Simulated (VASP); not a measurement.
Wanted: the native input for a VASP 6.6.1 run.

```
Task                   : single point
Functional             : PBE
Potentials or basis    : VASP PAW PBE potentials, release 64 (Co, Si)
Cutoff                 : 520 eV
k mesh                 : 10 × 10 × 8
Occupations            : gaussian, width 0.1 eV
Spin                   : no spin polarisation
Dipole correction      : no
Further INCAR settings : ALGO = Normal; EDIFF = 1e-06; NBANDS = 26
```

The structure of CoSi2 lies in POSCAR:

```
CoSi2
1.0
    2.6799390604      2.6799390604      0.0000000000
   -2.6799390604      2.6799390604      0.0000000000
    0.0000000000      0.0000000000      5.3598781208
Co Si
2 4
Direct
    0.0000000000      0.0000000000      0.0000000000
    0.5000000000      0.5000000000      0.5000000000
    0.0000000000      0.5000000000      0.7500000000
    0.5000000000      0.0000000000      0.7500000000
    0.5000000000      0.0000000000      0.2500000000
    0.0000000000      0.5000000000      0.2500000000
```

The input as run:

INCAR

```
PREC = Accurate
ENCUT = 520
EDIFF = 1E-6
ISMEAR = 0
SIGMA = 0.1
LREAL = F
LASPH = T
NELM = 60
ALGO = Normal
ISIF = 2
LWAVE = F
LCHARG = F
GGA = PE
NBANDS = 26
```

KPOINTS

```
Automatic mesh
0
Gamma
  10 10 8
```

Potentials or basis: VASP PAW PBE potentials, release 64 (Co, Si).

Command:

```console
$ cat potpaw_PBE.64/Co/POTCAR potpaw_PBE.64/Si/POTCAR > POTCAR
$ mpirun -np 1 vasp_std > vasp.out
```

It gave:

```json
{
  "Pressure": "-0.1 GPa",
  "Band gap on the k mesh": "zero (bands 17 and 18 overlap by 3.04 eV)"
}
```

It took 84 s on 1 thread of AMD EPYC 9R45 96-Core Processor (Zen 5), with other jobs on the host, peak memory 0.27 GiB.
